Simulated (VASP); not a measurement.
GaAs: relaxation of cell and atoms with LDA

The system is GaAs.

```
CELL_PARAMETERS angstrom
0.00000 2.82650 2.82650
2.82650 0.00000 2.82650
2.82650 2.82650 0.00000
ATOMIC_POSITIONS crystal
Ga 0.00000 0.00000 0.00000
As 0.25000 0.25000 0.25000
```

```yaml
Program: VASP 6.6.1
Task: relaxation of cell and atoms
Functional: LDA
Potentials_or_basis: VASP PAW LDA potentials, release 64 (Ga_d, As)
Cutoff: 500 eV
k_mesh: 10 × 10 × 10
Occupations: gaussian, width 0.01 eV
Spin: no spin polarisation
Dipole_correction: no
Further_INCAR_settings: ALGO = Normal; EDIFF = 1e-07; IBRION = 2; EDIFFG = -0.002; NSW = 100; ISIF = 3
```

```json
{"Relaxed volume": "22.08 Å³/atom", "Relaxed cell": "a = 3.968 Å, b = 3.968 Å, c = 3.968 Å, α = 60.00°, β = 60.00°, γ = 60.00°", "Space group after relaxing (to 0.1 Å)": "F-43m (No. 216)", "Energy gained by relaxing": "2.5 meV/atom", "Ionic steps": "3", "Pressure after relaxing": "0.0 GPa", "Band gap on the k mesh": "0.50 eV"}
```

The path:
```
step  energy change (eV)  largest force (eV/Å)  pressure (GPa)  volume (Å³)
   1              0.0000                0.0000           -1.58        45.16
   2             -0.0040                0.0000            0.76        43.72
   3             -0.0051                0.0000            0.01        44.16
```

Final structure:
```cif
data_structure
_symmetry_space_group_name_H-M 'P 1'
_symmetry_Int_Tables_number 1
_cell_length_a 3.9675
_cell_length_b 3.9675
_cell_length_c 3.9675
_cell_angle_alpha 60.000
_cell_angle_beta 60.000
_cell_angle_gamma 60.000
_cell_volume 44.16
loop_
_atom_site_label
_atom_site_type_symbol
_atom_site_fract_x
_atom_site_fract_y
_atom_site_fract_z
_atom_site_occupancy
Ga1 Ga 0.00000 0.00000 0.00000 1
As1 As 0.25000 0.25000 0.25000 1
```

Levels at points of the mesh, in eV from the valence-band top:
| k point | band 7 | band 8 | band 9 | band 10 | band 11 | band 12 |
| --- | --- | --- | --- | --- | --- | --- |
| (0.00, 0.00, 0.00) | 0.00 | 0.00 | 0.00 | 0.50 | 3.68 | 3.68 |
| (0.50, 0.00, 0.00) | -6.82 | -1.18 | -1.18 | 0.93 | 4.59 | 4.59 |
| (0.50, 0.50, 0.00) | -6.98 | -2.77 | -2.77 | 1.30 | 1.54 | 10.22 |

It took 63 s on 1 thread of Intel Xeon 8481C, with other jobs on the host, peak memory 0.17 GiB.

Caveat: semilocal functionals underestimate gaps, and a narrow one can read as zero. A k mesh can miss the band edges.
